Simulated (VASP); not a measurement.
# CdO3 (Pmmm) in VASP: single point with PBE

Aim: the single point of CdO3 with PBE.

Program: VASP 6.6.1. These are calculated values, not measurements. Logs are shortened: lines on timing, memory, paths and dates and some standing lists are left out, and cuts for length are marked.

## (1) The cell of the first run

The structure is orthorhombic, space group Pmmm (No. 47). The conventional cell has a = 3.971 Å, b = 4.184 Å, c = 4.458 Å, α = 90.00°, β = 90.00°, γ = 90.00°. Cd (site symmetry mmm) has 6 O at 1.99 to 2.63 Å within 2.7 Å. O (site symmetry mm2) has 1 O at 1.26 Å within 1.7 Å. Within 2.6 Å of O (site symmetry mmm) lie 2 Cd at 1.99 Å.

The cell was generated, and may not be a known phase.

## (2) Single point, PBE

File INCAR:

```
SYSTEM = CdO3
  PREC = Accurate
  ENCUT = 600
  EDIFF = 1E-6
  ISMEAR = 0
  SIGMA = 0.2
  LREAL = .FALSE.
  LASPH = .TRUE.
  NELM = 120
  ALGO = Normal
  ISIF = 2
  LWAVE = .FALSE.
  LCHARG = .TRUE.
  GGA = PE
  LELF = .TRUE.
  LVHAR = .TRUE.
  NBANDS = 23
  GGA_COMPAT = .FALSE.
```

File KPOINTS:

```
regular mesh
0
G
  6 5 4
  0 0 0
```

File POSCAR:

```
CdO3
1.0
    4.1839000798      0.0000000000      0.0000000000
    0.0000000000      4.4579267811      0.0000000000
    0.0000000000      0.0000000000      3.9709985694
Cd O
1 3
Direct
    0.5000000000      0.0000000000      0.0000000000
    0.0000000000      0.3582183242      0.0000000000
    0.0000000000      0.6417816758      0.0000000000
    0.5000000000      0.0000000000      0.5000000000
```

Potentials or basis: VASP PAW PBE potentials, release 64 (Cd, O).

The run is started by

```sh
cat potpaw_PBE.64/Cd/POTCAR potpaw_PBE.64/O/POTCAR > POTCAR
mpirun -np 1 vasp_std > vasp.out
```

OUTCAR:

```text
SYSTEM = CdO3
   PREC = Accurate
   ENCUT = 600
   EDIFF = 1E-6
   ISMEAR = 0
   LREAL = .FALSE.
   LASPH = .TRUE.
   NELM = 120
   ISIF = 2
   GGA = PE

 ion  position               nearest neighbor table
   1  0.500  0.000  0.000-   4 1.99   4 1.99   2 2.63   3 2.63   2 2.63   3 2.63
   2  0.000  0.358  0.000-   3 1.26   1 2.63   1 2.63
   3  0.000  0.642  0.000-   2 1.26   1 2.63   1 2.63
   4  0.500  0.000  0.500-   1 1.99   1 1.99

  LATTYP: Found a simple orthorhombic cell.
 ALAT       =     3.9709985694
 B/A-ratio  =     1.0536140990
 C/A-ratio  =     1.1226210998

  Lattice vectors:

 A1 = (   0.0000000000,   0.0000000000,   3.9709985694)
 A2 = (   4.1839000798,   0.0000000000,   0.0000000000)
 A3 = (   0.0000000000,   4.4579267811,   0.0000000000)

Analysis of symmetry for initial positions (statically):
=====================================================================
 Subroutine PRICEL returns:
 Original cell was already a primitive cell.

 Routine SETGRP: Setting up the symmetry group for a
 simple orthorhombic supercell.

 Subroutine GETGRP returns: Found  8 space group operations
 (whereof  8 operations were pure point group operations)
 out of a pool of  8 trial point group operations.

The static configuration has the point symmetry D_2h.

Analysis of symmetry for dynamics (positions and initial velocities):
=====================================================================
 Subroutine PRICEL returns:
 Original cell was already a primitive cell.

 Routine SETGRP: Setting up the symmetry group for a
 simple orthorhombic supercell.

 Subroutine GETGRP returns: Found  8 space group operations
 (whereof  8 operations were pure point group operations)
 out of a pool of  8 trial point group operations.

The dynamic configuration has the point symmetry D_2h.

 Subroutine INISYM returns: Found  8 space group operations
 (whereof  8 operations are pure point group operations),
 and found     1 'primitive' translations

----------------------------------------------------------------------------------------

                                     Primitive cell

  volume of cell :      74.0652

  direct lattice vectors                    reciprocal lattice vectors
     4.183900080  0.000000000  0.000000000     0.239011444  0.000000000  0.000000000
     0.000000000  4.457926781  0.000000000     0.000000000  0.224319521  0.000000000
[... 89 lines left out ...]
   EDIFF  = 0.1E-05   stopping-criterion for ELM
   LREAL  =      F    real-space projection
   EDIFFG = 0.1E-04   stopping-criterion for IOM
   NSW    =      0    number of steps for IOM
   IBRION =     -1    ionic relax: 0-MD 1-quasi-New 2-CG
   NFREE  =      0    steps in history (QN), initial steepest desc. (CG)
   ISIF   =      2    stress and relaxation
   ISYM   =      2    0-nonsym 1-usesym 2-fastsym
   POTIM  = 0.5000    time-step for ionic-motion
   TEBEG  =    0.0;   TEEND  =   0.0 temperature during run
   PSTRESS=    0.0 pullay stress
   NELECT =      30.0000    total number of electrons
   NUPDOWN=      -1.0000    fix difference up-down
   EMIN   =  10.00;   EMAX   =-10.00  energy-range for DOS
   EFERMI =   0.00;   METHOD = LEGACY
   ISMEAR =     0;   SIGMA  =   0.20  broadening in eV -4-tet -1-fermi 0-gaus
   EFERMI_NEDOS =   21; number of points for ismear=-14 and -15
   IALGO  =     38    algorithm
   IMIX   =      4    mixing-type and parameters
     AMIX     =   0.40;   BMIX     =  1.00
     AMIX_MAG =   1.60;   BMIX_MAG =  1.00
  volume/ion in A,a.u.               =      18.52       124.95
  Fermi-wavevector in a.u.,A,eV,Ry     =   1.211278  2.288984 19.962401  1.467195
  Thomas-Fermi vector in A             =   2.346799
   LORBIT       =      0    0 simple, 1 ext, 2 COOP (PROOUT), +10 PAW based schemes
   GGA     = PE    functional components
   LHFCALC =     F    Hartree Fock is set to
   AEXX    =    0.0000 exact exchange contribution
   IVDW    =     0    specifies the selected vdW correction
   LEPSILON=     F    determine dielectric tensor
   LRPA    =     F    only Hartree local field effects (RPA)
 non-spin polarized calculation
 Gauss-broadening in eV      SIGMA  =   0.20
  energy-cutoff  :      600.00
  volume of cell :       74.07
 maximum number of plane-waves:      2492
 NGX is ok and might be reduce to    36

 number of electron      30.0000004 magnetization

 Free energy of the ion-electron system (eV)
  ---------------------------------------------------
  ext. energy  EPLUGINS =         0.00000000
  ---------------------------------------------------
  free energy    TOTEN  =       -15.64531243 eV

  energy without entropy =      -15.47200078  energy(sigma->0) =      -15.55865661

 E-fermi :  -1.3534     XC(G=0):  -8.1838

 val. band max:       -1.3578680200   @ k =   0.0000   0.2000   0.2500
 cond. band min:      -1.3502740127   @ k =   0.1667   0.4000   0.0000
 fundamental gap:      0.0075940073
 Fermi energy:        -1.3534256977

 k-point     1 :       0.0000    0.0000    0.0000
  band No.  band energies     occupation
      1     -26.5228      2.00000
      2     -18.0310      2.00000
      3     -15.4973      2.00000
      4      -9.4934      2.00000
      5      -8.3548      2.00000
      6      -8.1557      2.00000
[... 613 lines left out ...]
     22       9.6753      0.00000
     23      10.9665      0.00000

 [... further k-points ...]

------------------------ aborting loop because EDIFF is reached ----------------------------------------

  FORCE on cell =-STRESS in cart. coord.  units (eV):
  Direction    XX          YY          ZZ          XY          YZ          ZX
  --------------------------------------------------------------------------------------
  -------------------------------------------------------------------------------------
  Total        0.2753788      0.7902889      0.9472432      0.0000000      0.0000000      0.0000000
  in kB        5.9569924     17.0955275     20.4907627      0.0000000      0.0000000      0.0000000
  external PRESSURE =      14.5144276 kB  Pullay stress =       0.0000000 kB

 VOLUME and BASIS-vectors are now :
 -----------------------------------------------------------------------------
  energy-cutoff  :      600.00
  volume of cell :       74.07
      direct lattice vectors                 reciprocal lattice vectors
     4.183900080  0.000000000  0.000000000     0.239011444  0.000000000  0.000000000
     0.000000000  4.457926781  0.000000000     0.000000000  0.224319521  0.000000000
     0.000000000  0.000000000  3.970998569     0.000000000  0.000000000  0.251825827

 POSITION                                       TOTAL-FORCE (eV/Angst)
 -----------------------------------------------------------------------------------
      2.09195      0.00000      0.00000         0.000000     -0.000000      0.000000
      0.00000      1.59691      0.00000        -0.000000     -0.731263     -0.000000
      0.00000      2.86102      0.00000         0.000000      0.731263      0.000000
      2.09195      0.00000      1.98550         0.000000     -0.000000      0.000000
 -----------------------------------------------------------------------------------
    total drift:                                0.000000      0.000000     -0.000000

  FREE ENERGIE OF THE ION-ELECTRON SYSTEM (eV)
  ---------------------------------------------------
  free  energy   TOTEN  =       -15.6453124336 eV

  energy  without entropy=      -15.4720007769  energy(sigma->0) =      -15.55865661
```

Wall time 79 s (1 thread of Intel Xeon 8481C, shared host); peak memory 0.23 GiB.

What came out:

```
Free energy            : -15.6453 eV
Pressure               : 1.5 GPa
Largest force          : 0.731 eV/Å
Band gap on the k mesh : zero (bands 15 and 16 overlap by 0.37 eV)
```

Forces in eV/Å, atoms in the order of the input:
```
Cd   0.000  0.000  0.000
O    0.000 -0.731  0.000
O    0.000  0.731  0.000
O    0.000  0.000  0.000
```

Caveat: the k points lie up to 0.40 Å⁻¹ apart; semilocal functionals underestimate gaps, and a narrow one can read as zero.
